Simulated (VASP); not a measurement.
Set up this calculation in VASP 6.6.1, as the native input.

```yaml
Task: single point
Functional: HSE06
Potentials_or_basis: VASP PAW PBE potentials, release 64 (Be, S)
Cutoff: 520 eV
k_mesh: 6 × 6 × 6
Occupations: gaussian, width 0.01 eV
Spin: no spin polarisation
Dipole_correction: no
Grid_for_exact_exchange_PRECFOCK: Normal
Further_INCAR_settings: ALGO = Normal; EDIFF = 1e-07; NBANDS = 11
Share_of_exact_exchange: 0.25
Screening_parameter: 0.2079 1/Å
```

Crystal: BeS.

```
Be S
1.0
    -0.02199    2.43666    2.43666
     2.43666   -0.02199    2.43666
     2.43666    2.43666   -0.02199
Be S
1 1
Direct
  0.99958 0.99958 0.99958
  0.25042 0.25042 0.25042
```

This cell differs from its parent crystal: epitaxial 111 strain +1.0%.

One way to write it, as run:

POSCAR

```
BeS
1.0
   -0.0219892001      2.4366600925      2.4366600925
    2.4366600925     -0.0219892001      2.4366600925
    2.4366600925      2.4366600925     -0.0219892001
Be S
1 1
Direct
   -0.0004183683     -0.0004183683     -0.0004183683
    0.2504183683      0.2504183683      0.2504183683
```

INCAR.step1

```
SYSTEM = BeS
PREC     = Accurate       ! precision mode
ENCUT    = 520            ! plane-wave cutoff, eV
EDIFF    = 1E-5           ! SCF threshold, eV
ISMEAR   = 0              ! smearing method
SIGMA    = 0.01           ! smearing width, eV
LREAL    = .FALSE.        ! projectors in reciprocal space
LASPH    = .TRUE.         ! aspherical terms in the spheres
NELM     = 100            ! most SCF steps
ALGO     = Normal         ! electronic algorithm
ISIF     = 2              ! what is computed and relaxed
LWAVE    = .TRUE.         ! write WAVECAR
LCHARG   = .FALSE.        ! write CHGCAR
NBANDS   = 11             ! bands
GGA      = PE             ! functional
```

INCAR.step2

```
SYSTEM = BeS
PREC     = Accurate       ! precision mode
ENCUT    = 520            ! plane-wave cutoff, eV
EDIFF    = 1E-7           ! SCF threshold, eV
ISMEAR   = 0              ! smearing method
SIGMA    = 0.01           ! smearing width, eV
LREAL    = .FALSE.        ! projectors in reciprocal space
LASPH    = .TRUE.         ! aspherical terms in the spheres
NELM     = 100            ! most SCF steps
ALGO     = Normal         ! electronic algorithm
ISIF     = 2              ! what is computed and relaxed
LWAVE    = .FALSE.        ! write WAVECAR
LCHARG   = .FALSE.        ! write CHGCAR
GGA      = PE             ! functional
LHFCALC  = .TRUE.         ! exact exchange
HFSCREEN = 0.2079         ! screening, 1/A
PRECFOCK = Normal       
NBANDS   = 11             ! bands
ISTART   = 1
```

KPOINTS

```
Automatic mesh
0
G
  6 6 6
  0 0 0
```

Potentials or basis: VASP PAW PBE potentials, release 64 (Be, S).

Run with:

```console
$ cat potpaw_PBE.64/Be/POTCAR potpaw_PBE.64/S/POTCAR > POTCAR
$ cp INCAR.step1 INCAR
$ mpirun -np 1 vasp_std > vasp.out
$ cp INCAR.step2 INCAR
$ mpirun -np 1 vasp_std > vasp.out
```

It gave:

* Pressure: -2.5 GPa
* Band gap on the k mesh: 4.05 eV (least direct gap 6.67 eV)

Caveat: the cell differs from its parent crystal (epitaxial 111 strain +1.0%); the PAW data sets were made with another functional, which shifts forces and pressure a little.

Wall time 14 min on 1 thread of Intel(R) Xeon(R) Platinum 8375C CPU @ 2.90GHz (Ice Lake), with other jobs on the host, peak memory 0.26 GiB.
